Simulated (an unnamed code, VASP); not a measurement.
**Bi: VASP beside the unnamed code**

The input POSCAR:

```
Bi
1.0
    4.6584121839      0.0000000000      0.0000000000
    0.0000000000      4.5263885800      0.0000000000
   -0.3459734563      0.0000000000      6.5119480672
Bi
4
Direct
    0.7501123100      0.7500000000      0.7511196700
    0.2498876900      0.2500000000      0.2488803300
    0.7486250800      0.7500000000      0.2512666200
    0.2513749200      0.2500000000      0.7487333800
```

INCAR.step1

```
SYSTEM = Bi
PREC     = Accurate       ! precision mode
ENCUT    = 550            ! plane-wave cutoff, eV
ISMEAR   = 0              ! smearing method
SIGMA    = 0.1            ! smearing width, eV
LREAL    = .False.        ! projectors in reciprocal space
LASPH    = .True.         ! aspherical terms in the spheres
NELM     = 120            ! most SCF steps
NBANDS   = 38             ! bands
GGA      = PE             ! functional
ALGO     = Normal         ! electronic algorithm
EDIFF    = 1E-5           ! SCF threshold, eV
LWAVE    = .True.         ! write WAVECAR
LCHARG   = .False.        ! write CHGCAR
GGA_COMPAT= .False.
```

File INCAR.step2:

```
SYSTEM = Bi
PREC     = Accurate       ! precision mode
ENCUT    = 550            ! plane-wave cutoff, eV
EDIFF    = 1E-6           ! SCF threshold, eV
ISMEAR   = 0              ! smearing method
SIGMA    = 0.1            ! smearing width, eV
LREAL    = .False.        ! projectors in reciprocal space
LASPH    = .True.         ! aspherical terms in the spheres
NELM     = 120            ! most SCF steps
ALGO     = Normal         ! electronic algorithm
ISIF     = 2              ! what is computed and relaxed
LWAVE    = .False.        ! write WAVECAR
LCHARG   = .False.        ! write CHGCAR
METAGGA  = R2SCAN         ! meta-GGA
LMIXTAU  = .True.       
NBANDS   = 38             ! bands
ISTART   = 1            
GGA_COMPAT= .False.
```

File KPOINTS:

```
regular mesh
0
Gamma
  4 4 4
  0 0 0
```

Input for the unnamed code:

```yaml
crystal:
  lattice:
    - [4.6584121839, 0.0, 0.0]
    - [0.0, 4.52638858, 0.0]
    - [-0.3459734563, 0.0, 6.5119480672]
  atoms:
    - { symbol: Bi, position: [0.75011231, 0.75, 0.75111967] }
    - { symbol: Bi, position: [0.24988769, 0.25, 0.24888033] }
    - { symbol: Bi, position: [0.74862508, 0.75, 0.25126662] }
    - { symbol: Bi, position: [0.25137492, 0.25, 0.74873338] }
basis:
  ecutwfc: 500
kpoints:
  mp_grid: { grid: [4, 4, 4] }
hamiltonian:
  xc: r2scan
scf:
  occupations: { method: gaussian, width: 0.1 }
output:
  forces: true
  stress: true
  eigenvalues: true
```

Alike in both runs: task single point; functional r2SCAN; k mesh 4 × 4 × 4; occupations gaussian, width 0.1 eV; no spin polarisation.

```csv
,VASP,unnamed code
version,VASP 6.6.1,unnamed code
potentials or method,"VASP PAW PBE potentials, release 64 (Bi_d)","scalar-relativistic, plane waves, PAW"
plane-wave cutoff (eV),550,500
valence electrons in the cell,60,60
```

```csv
,VASP,unnamed code,unnamed code less VASP
gap on the k mesh at the Fermi level (eV),none,none,-
pressure (GPa),-0.2,-0.1,+0.04
"traceless stress, the component that is largest in VASP (GPa)",0.63,0.63,+0.005
rms of the force components (eV/Å),0.007,0.007,-0.0003
```

VASP's potentials were made for PBE, not for r2SCAN. Atom by atom the forces differ by 0.000 eV/Å (rms over components). A gap of «none» marks a metal or a gap that the smearing closes.

Spin-orbit coupling is off throughout.
